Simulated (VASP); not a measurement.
# PbS (Fm-3m) in VASP: G0W0 quasiparticle levels with r2SCAN

Aim: the G0W0 quasiparticle levels of PbS with r2SCAN.

All numbers are computed with VASP 6.6.1; they aren't measurements. Logs are shortened: lines on timing, memory, paths and dates and some standing lists are left out, and cuts for length are marked.

## Step 1: The cell of the first run

The structure is cubic, space group Fm-3m (No. 225). The conventional cell has a = 5.941 Å, b = 5.941 Å, c = 5.941 Å, α = 90.00°, β = 90.00°, γ = 90.00°. Pb (site symmetry m-3m) has 6 S at 2.97 Å within 3.9 Å. Within 3.9 Å of S (site symmetry m-3m) lie 6 Pb at 2.97 Å.

## Step 2: G0W0 quasiparticle levels, r2SCAN

Input file POSCAR:

```
PbS
1.0
    0.0000000000      2.9705683225      2.9705683225
    2.9705683225      0.0000000000      2.9705683225
    2.9705683225      2.9705683225      0.0000000000
Pb S
1 1
Direct
    0.0000000000      0.0000000000      0.0000000000
    0.5000000000      0.5000000000      0.5000000000
```

Input file INCAR.step1:

```
SYSTEM = PbS
PREC = Accurate ; ENCUT = 500
EDIFF = 1E-8 ; ISMEAR = 0
SIGMA = 0.01 ; LREAL = .FALSE.
LASPH = .TRUE. ; NELM = 80
ALGO = Normal ; LWAVE = .TRUE.
LCHARG = .FALSE. ; METAGGA = R2SCAN
LMIXTAU = .TRUE.
```

Input file INCAR.step2:

```
SYSTEM = PbS
PREC = Accurate ; ENCUT = 500
EDIFF = 1E-8 ; ISMEAR = 0
SIGMA = 0.01 ; LREAL = .FALSE.
LASPH = .TRUE. ; NELM = 1
ALGO = Exact ; LWAVE = .TRUE.
LCHARG = .FALSE. ; METAGGA = R2SCAN
LMIXTAU = .TRUE. ; NBANDS = 80
LOPTICS = .TRUE. ; ISTART = 1
```

Input file INCAR.step3:

```
SYSTEM = PbS
PREC = Accurate ; ENCUT = 500
EDIFF = 1E-8 ; ISMEAR = 0
SIGMA = 0.01 ; LREAL = .FALSE.
LASPH = .TRUE. ; ALGO = EVGW0
LWAVE = .FALSE. ; LCHARG = .FALSE.
METAGGA = R2SCAN ; LMIXTAU = .TRUE.
NELMGW = 1 ; NBANDS = 80
ENCUTGW = 150.0 ; NOMEGA = 96
PRECFOCK = Fast ; ISTART = 1
NBANDSGW = 19 ; OMEGAMAX = 20
```

Input file KPOINTS:

```
Automatic mesh
0
G
  4 4 4
  0 0 0
```

Potentials or basis: VASP PAW PBE potentials, release 64 (Pb_d_GW, S_GW).

On the command line:

```console
$ cat potpaw_PBE.64/Pb_d_GW/POTCAR potpaw_PBE.64/S_GW/POTCAR > POTCAR
$ cp INCAR.step1 INCAR
$ mpirun -np 1 vasp_std > vasp.out
$ cp INCAR.step2 INCAR
$ mpirun -np 1 vasp_std > vasp.out
$ cp INCAR.step3 INCAR
$ mpirun -np 1 vasp_std > vasp.out
```

OUTCAR:

```text
SYSTEM = PbS
   PREC = Accurate
   ENCUT = 500
   EDIFF = 1E-8
   ISMEAR = 0
   LREAL = .FALSE.
   LASPH = .TRUE.
   METAGGA = R2SCAN
   NELMGW = 1
   ENCUTGW = 150.0
   PRECFOCK = Fast
   ISTART = 1

 ion  position               nearest neighbor table
   1  0.000  0.000  0.000-
   2  0.500  0.500  0.500-

  LATTYP: Found a face centered cubic cell.
 ALAT       =     5.9411366450

  Lattice vectors:

 A1 = (   0.0000000000,   2.9705683225,   2.9705683225)
 A2 = (   2.9705683225,   0.0000000000,   2.9705683225)
 A3 = (   2.9705683225,   2.9705683225,   0.0000000000)

Analysis of symmetry for initial positions (statically):
=====================================================================
 Subroutine PRICEL returns:
 Original cell was already a primitive cell.

 Routine SETGRP: Setting up the symmetry group for a
 face centered cubic supercell.

 Subroutine GETGRP returns: Found 48 space group operations
 (whereof 48 operations were pure point group operations)
 out of a pool of 48 trial point group operations.

The static configuration has the point symmetry O_h .

Analysis of symmetry for dynamics (positions and initial velocities):
=====================================================================
 Subroutine PRICEL returns:
 Original cell was already a primitive cell.

 Routine SETGRP: Setting up the symmetry group for a
 face centered cubic supercell.

 Subroutine GETGRP returns: Found 48 space group operations
 (whereof 48 operations were pure point group operations)
 out of a pool of 48 trial point group operations.

The dynamic configuration has the point symmetry O_h .

 Subroutine INISYM returns: Found 48 space group operations
 (whereof 48 operations are pure point group operations),
 and found     1 'primitive' translations

----------------------------------------------------------------------------------------

                                     Primitive cell

  volume of cell :      52.4262

  direct lattice vectors                    reciprocal lattice vectors
     0.000000000  2.970568323  2.970568323    -0.168317960  0.168317960  0.168317960
     2.970568323  0.000000000  2.970568323     0.168317960 -0.168317960  0.168317960
     2.970568323  2.970568323  0.000000000     0.168317960  0.168317960 -0.168317960

  length of vectors
     4.201018010  4.201018010  4.201018010     0.291535258  0.291535258  0.291535258

  position of ions in fractional coordinates (direct lattice)
     0.000000000  0.000000000  0.000000000
     0.500000000  0.500000000  0.500000000

  ion indices of the primitive-cell ions
   primitive index   ion index
                 1           1
                 2           2

----------------------------------------------------------------------------------------

 KPOINTS: Automatic mesh

Automatic generation of k-mesh.
 Grid dimensions read from file:
 generate k-points for:    4    4    4

 Generating k-lattice:

  Cartesian coordinates                     Fractional coordinates (reciprocal lattice)
    -0.042079490  0.042079490  0.042079490     0.250000000  0.000000000  0.000000000
     0.042079490 -0.042079490  0.042079490     0.000000000  0.250000000  0.000000000
     0.042079490  0.042079490 -0.042079490     0.000000000  0.000000000  0.250000000

  Length of vectors
     0.072883815  0.072883815  0.072883815

  Shift w.r.t. Gamma in fractional coordinates (k-lattice)
     0.000000000  0.000000000  0.000000000

 Subroutine IBZKPT returns following result:
 ===========================================

 Found      8 irreducible k-points:

 Following reciprocal coordinates:
            Coordinates               Weight
  0.000000  0.000000  0.000000      1.000000
  0.250000  0.000000  0.000000      8.000000
  0.500000  0.000000  0.000000      4.000000
  0.250000  0.250000  0.000000      6.000000
  0.500000  0.250000  0.000000     24.000000
 -0.250000  0.250000  0.000000     12.000000
  0.500000  0.500000  0.000000      3.000000
 -0.250000  0.500000  0.250000      6.000000
   k-points           NKPTS =      8   k-points in BZ     NKDIM =     64   number of bands    NBANDS=     80
   number of dos      NEDOS =    301   number of ions     NIONS =      2
   total plane-waves  NPLWV =  32768
   dimension x,y,z NGX =    32 NGY =   32 NGZ =   32
   dimension x,y,z NGXF=    64 NGYF=   64 NGZF=   64
   ions per type =               1   1
   NGX,Y,Z   is equivalent  to a cutoff of  12.66, 12.66, 12.66 a.u.
   NGXF,Y,Z  is equivalent  to a cutoff of  25.33, 25.33, 25.33 a.u.
 SYSTEM =  PbS
   PREC   = accura    normal or accurate (medium, high low for compatibility)
   ISTART =      1    job   : 0-new  1-cont  2-samecut
   ICHARG =      0    charge: 1-file 2-atom 10-const
   ISPIN  =      1    spin polarized calculation?
   LNONCOLLINEAR =      F non collinear calculations
   LSORBIT =      F    spin-orbit coupling
   LASPH  =      T    aspherical Exc in radial PAW
   ENCUT  =  500.0 eV  36.75 Ry    6.06 a.u.   7.66  7.66  7.66*2*pi/ulx,y,z
   NELM   =     60;   NELMIN=  2; NELMDL=  0     # of ELM steps
   EDIFF  = 0.1E-07   stopping-criterion for ELM
   LREAL  =      F    real-space projection
   EDIFFG = 0.1E-06   stopping-criterion for IOM
   NSW    =      0    number of steps for IOM
   IBRION =     -1    ionic relax: 0-MD 1-quasi-New 2-CG
   NFREE  =      0    steps in history (QN), initial steepest desc. (CG)
   ISIF   =      0    stress and relaxation
   ISYM   =      3    0-nonsym 1-usesym 2-fastsym
   POTIM  = 0.5000    time-step for ionic-motion
   TEBEG  =    0.0;   TEEND  =   0.0 temperature during run
   PSTRESS=    0.0 pullay stress
   NELECT =      22.0000    total number of electrons
   NUPDOWN=      -1.0000    fix difference up-down
   EMIN   =  10.00;   EMAX   =-10.00  energy-range for DOS
   EFERMI =   0.00;   METHOD = LEGACY
   ISMEAR =     0;   SIGMA  =   0.01  broadening in eV -4-tet -1-fermi 0-gaus
   EFERMI_NEDOS =   21; number of points for ismear=-14 and -15
   IALGO  =     38    algorithm
   IMIX   =      4    mixing-type and parameters
     AMIX     =   0.40;   BMIX     =  1.00
     AMIX_MAG =   1.60;   BMIX_MAG =  1.00
  volume/ion in A,a.u.               =      26.21       176.89
  Fermi-wavevector in a.u.,A,eV,Ry     =   1.225649  2.316141 20.438888  1.502216
  Thomas-Fermi vector in A             =   2.360679
   LORBIT       =      0    0 simple, 1 ext, 2 COOP (PROOUT), +10 PAW based schemes
   METAGGA = R2SCAN    functional components
   LHFCALC =     T    Hartree Fock is set to
   PRECFOCK=fast      Normal, Fast or Accurate (Low or Medium for compatibility)
   ENCUT4O =  -1.0   cutoff for four orbital integrals eV
   NKREDX  =     1    reduce k-point grid by
   NKREDY  =     1    reduce k-point grid by
   NKREDZ  =     1    reduce k-point grid by
   AEXX    =    1.0000 exact exchange contribution
   HFSCREEN=    0.0000 screening length (either q_TF or 0.3 A-1)
   HFSCREENC=   0.0000 screening length for correlation (either q_TF or 0.3 A-1)
   ENCUTFOCK=  -1.0 apply spherical cutoff to Coloumb kernel
   IVDW    =     0    specifies the selected vdW correction
   LEPSILON=     F    determine dielectric tensor
   LRPA    =     F    only Hartree local field effects (RPA)
   LRPAFORCE           =     F    calculate RPA forces
   ENCUTGW             = 150.0    cutoff for response function in eV
   ENCUTGWSOFT         = 120.0    soft cutoff for Coulomb kernel in GW response function in eV
   ENCUTLF             =  -1.0    cutoff for local field effects
   NELMGW              =     1    number of iterations in solving QP/BSE equation
   NELMHF              =     1    number of iterations in the inner HF iteration
   NKREDLFX            =     1    NKREDLFY  =   1   NKREDLFZ  =   1
 non-spin polarized calculation
 Gauss-broadening in eV      SIGMA  =   0.01
  energy-cutoff  :      500.00
  volume of cell :       52.43
 maximum number of plane-waves:      1363
 NGX is ok and might be reduce to    32
  NGX = 18; NGY = 18; NGZ = 18
   NGX = 15   NGY = 15   NGZ = 15
 maximum number of plane-waves:       229
 NGX is ok and might be reduce to    18

 QP shifts <psi_nk| G(iteration)W_0 |psi_nk>: iteration 1
 for sc-GW calculations column KS-energies equals QP-energies in previous step
 and V_xc(KS)=  KS-energies - (<T + V_ion + V_H > + <T+V_H+V_ion>^1  + <V_x>^1)

 k-point   1 :       0.0000    0.0000    0.0000
  band No.  KS-energies  QP-energies   sigma(KS)   V_xc(KS)     V^pw_x(r,r')   Z            occupation Imag(sigma)

      1    -138.6558    -159.7752     -28.3061       2.3815     -36.1687       0.6882       2.0000       0.1216
      2     -13.7978     -20.4278     -20.1594     -10.6597     -25.2590       0.6979       2.0000       0.5329
      3     -13.7978     -20.4278     -20.1594     -10.6597     -25.2590       0.6979       2.0000       0.5329
      4     -13.7978     -20.4278     -20.1594     -10.6597     -25.2590       0.6979       2.0000       0.5329
      5     -13.7795     -20.4773     -20.2120     -10.7014     -25.3764       0.7042       2.0000       0.5520
      6     -13.7795     -20.4773     -20.2120     -10.7014     -25.3764       0.7042       2.0000       0.5520
[... 11 lines left out ...]
     18      12.6594      12.2569      -6.7005      -6.1736      -1.7065       0.7641       0.0000      -0.2373
     19      13.1569      12.8056     -10.2323      -9.7582      -5.1787       0.7410       0.0000      -0.3091

 k-point   2 :       0.2500    0.0000    0.0000
  band No.  KS-energies  QP-energies   sigma(KS)   V_xc(KS)     V^pw_x(r,r')   Z            occupation Imag(sigma)

      1    -138.6557    -159.8279     -28.3062       2.3827     -36.1686       0.6899       2.0000       0.1215
      2     -13.8008     -20.4562     -20.1728     -10.6872     -25.3234       0.7016       2.0000       0.5571
      3     -13.8008     -20.4562     -20.1728     -10.6872     -25.3234       0.7016       2.0000       0.5571
      4     -13.7957     -20.4398     -20.1555     -10.6591     -25.2582       0.6996       2.0000       0.5414
      5     -13.7704     -20.4655     -20.2085     -10.6822     -25.3313       0.7028       2.0000       0.5479
      6     -13.7704     -20.4655     -20.2085     -10.6822     -25.3313       0.7028       2.0000       0.5479
[... 11 lines left out ...]
     18      16.0240      15.5477      -8.3118      -7.7001      -2.8902       0.7786       0.0000      -0.5226
     19      16.2917      16.0334     -10.3619     -10.0394      -4.7016       0.8008       0.0000      -0.7352
[... 96 lines left out ...]
      1    -138.6556    -159.8467     -28.3062       2.3830     -36.1686       0.6905       2.0000       0.1212
      2     -13.9516     -20.0905     -19.7059     -10.8276     -25.1892       0.6914       2.0000       0.6255
      3     -13.8226     -20.4135     -20.1145     -10.6493     -25.2213       0.6963       2.0000       0.5370
      4     -13.7540     -20.4911     -20.2415     -10.7072     -25.4071       0.7066       2.0000       0.5592
      5     -13.7376     -20.4822     -20.2419     -10.6751     -25.3330       0.7050       2.0000       0.5500
      6     -13.7376     -20.4822     -20.2419     -10.6751     -25.3330       0.7050       2.0000       0.5500
[... 11 lines left out ...]
     18      16.2345      16.3881     -10.0323     -10.2395      -4.2362       0.7409       0.0000      -0.5135
     19      16.7984      16.2565      -9.4080      -8.7680      -3.9941       0.8467       0.0000      -0.7230

 k-point   8 :      -0.2500    0.5000    0.2500
  band No.  KS-energies  QP-energies   sigma(KS)   V_xc(KS)     V^pw_x(r,r')   Z            occupation Imag(sigma)

      1    -138.6557    -159.8265     -28.3062       2.3827     -36.1686       0.6899       2.0000       0.1212
      2     -13.9032     -20.1663     -19.8337     -10.8000     -25.2413       0.6933       2.0000       0.6090
      3     -13.7809     -20.4643     -20.1871     -10.6780     -25.3136       0.7028       2.0000       0.5546
      4     -13.7809     -20.4643     -20.1871     -10.6780     -25.3136       0.7028       2.0000       0.5546
      5     -13.7809     -20.4643     -20.1871     -10.6780     -25.3136       0.7028       2.0000       0.5546
      6     -13.7376     -20.4872     -20.2410     -10.6751     -25.3332       0.7056       2.0000       0.5508
[... 11 lines left out ...]
     18      16.2208      16.4065      -9.9993     -10.2466      -4.2219       0.7506       0.0000      -0.5080
     19      16.9803      16.9283     -10.7589     -10.6948      -5.0590       0.8115       0.0000      -0.7122
```

It took 8.7 min on 1 thread of Intel Xeon Platinum 8259CL at 2.50GHz (Skylake/Cascade Lake), shared host; peak memory 0.59 GiB.

Results:

```yaml
Quasiparticle_gap: 0.77 eV
Least_direct_quasiparticle_gap: 0.77 eV
Band_gap_of_the_starting_levels_on_the_mesh: 0.64 eV
Least_direct_gap_of_the_starting_levels_on_the_mesh: 0.64 eV
```

Caveat: the k points lie up to 0.46 Å⁻¹ apart; bands, screening cutoff and mesh are small and nothing is extrapolated, so the quasiparticle values aren't converged; spin-orbit coupling is left out, which moves the levels of the heavy elements.
